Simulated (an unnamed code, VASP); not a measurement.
**Two plane-wave programs on BeS**

```
Be S
1.0
     0.00000    2.43431    2.43431
     2.43431    0.00000    2.43431
     2.43431    2.43431    0.00000
Be S
1 1
Direct
  0.00000 0.00000 0.00000
  0.25000 0.25000 0.25000
```

Alike in both runs: task single point; functional PBE-based screened hybrid with a share of 0.05 of exact exchange and HFSCREEN = 0.3; k mesh 4 × 4 × 4; no spin polarisation.

|  | VASP | unnamed code |
| --- | --- | --- |
| version | VASP 6.6.1 | unnamed code |
| potentials or method | VASP PAW PBE potentials, release 64 (Be, S) | plane waves |
| plane-wave cutoff (eV) | 520 | 420 |
| occupations | gaussian, width 0.01 eV | fixed |
| valence electrons in the cell | 8 | 8 |

```tsv
	VASP	unnamed code	unnamed code less VASP
gap on the k mesh at the Fermi level (eV)	3.27	3.27	+0.001
pressure (GPa)	0.7	0.7	+0.02
```

VASP's potentials were made for PBE, not for PBE-based screened hybrid. The unnamed code's warnings: stress exchange threshold loose, stress scf threshold loose.

The k mesh is coarse, so the values compare programs but aren't converged.

Cost of the runs:

- unnamed code: 1.9 s of wall time on 4 threads of an Arm Neoverse V1, started by `dft run input.yaml --threads 4 --pin off --max-ram 3686MiB --backend cpu --events-out ev --progress --plain --runs-dir out`.

Each time is that of a single run on a host shared with other jobs, which can slow it. A time includes anything else that the run computed. The unnamed code was a development build.
